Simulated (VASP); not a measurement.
Set up this calculation in VASP 6.6.1, as the native input.

```yaml
Task: density of states
Functional: PBE
Potentials_or_basis: VASP PAW PBE potentials, release 64 (Ag, O)
Cutoff: 520 eV
k_mesh: 18 × 18 × 16
Occupations: gaussian, width 0.1 eV
Spin: no spin polarisation
Dipole_correction: no
k_mesh_for_the_DOS: 27 × 27 × 24
Occupations_for_the_DOS: tetrahedron
Further_INCAR_settings: ALGO = Normal; EDIFF = 1e-06; NBANDS = 16
```

The system is AgO.

```
CELL_PARAMETERS angstrom
3.04956 0.00000 0.00000
0.00000 3.04956 0.00000
0.00000 0.00000 3.70209
ATOMIC_POSITIONS crystal
Ag 0.00000 0.00000 0.00000
O 0.50000 0.50000 0.00000
```

These files were run (other wordings do the same):

POSCAR

```
AgO
1.0
    3.0495629152      0.0000000000      0.0000000000
    0.0000000000      3.0495629152      0.0000000000
    0.0000000000      0.0000000000      3.7020917659
Ag O
1 1
Direct
    0.0000000000      0.0000000000      0.0000000000
    0.5000000000      0.5000000000      0.0000000000
```

INCAR.step1

```
SYSTEM = AgO
PREC     = Accurate       ! precision mode
ENCUT    = 520            ! plane-wave cutoff, eV
EDIFF    = 1E-6           ! SCF threshold, eV
ISMEAR   = 0              ! smearing method
SIGMA    = 0.1            ! smearing width, eV
LREAL    = .FALSE.        ! projectors in reciprocal space
LASPH    = .TRUE.         ! aspherical terms in the spheres
NELM     = 100            ! most SCF steps
ALGO     = Normal         ! electronic algorithm
ISIF     = 2              ! what is computed and relaxed
LWAVE    = .FALSE.        ! write WAVECAR
LCHARG   = .TRUE.         ! write CHGCAR
LMAXMIX  = 4              ! l up to which the mixer works
GGA      = PE             ! functional
NBANDS   = 16             ! bands
```

KPOINTS.step1

```
Automatic mesh
0
G
  18 18 16
  0 0 0
```

INCAR.step2

```
SYSTEM = AgO
PREC     = Accurate       ! precision mode
ENCUT    = 520            ! plane-wave cutoff, eV
EDIFF    = 1E-6           ! SCF threshold, eV
ISMEAR   = -5             ! smearing method
SIGMA    = 0.1            ! smearing width, eV
LREAL    = .FALSE.        ! projectors in reciprocal space
LASPH    = .TRUE.         ! aspherical terms in the spheres
NELM     = 100            ! most SCF steps
ALGO     = Normal         ! electronic algorithm
ISIF     = 2              ! what is computed and relaxed
LWAVE    = .FALSE.        ! write WAVECAR
LCHARG   = .FALSE.        ! write CHGCAR
LMAXMIX  = 4              ! l up to which the mixer works
GGA      = PE             ! functional
LORBIT   = 11             ! projections on sites
NBANDS   = 16             ! bands
NEDOS    = 1001           ! points of the DOS
ICHARG   = 11             ! starting density
```

KPOINTS.step2

```
Automatic mesh
0
G
  27 27 24
  0 0 0
```

Potentials or basis: VASP PAW PBE potentials, release 64 (Ag, O).

Command:

```sh
$ cat potpaw_PBE.64/Ag/POTCAR potpaw_PBE.64/O/POTCAR > POTCAR
$ cp INCAR.step1 INCAR
$ cp KPOINTS.step1 KPOINTS
$ mpirun -np 1 vasp_std > vasp.out
$ cp INCAR.step2 INCAR
$ cp KPOINTS.step2 KPOINTS
$ mpirun -np 1 vasp_std > vasp.out
```

It gave:

- Valence electrons inside the program's atomic spheres: Ag 9.72; O 4.88

Caveat: an odd number of electrons without spin polarisation forces a metal; a magnetic or distorted state may lie lower.

Wall time 5.4 min on 1 thread of Intel(R) Xeon(R) Platinum 8259CL CPU @ 2.50GHz (Skylake/Cascade Lake) (shared host), peak memory 0.81 GiB.
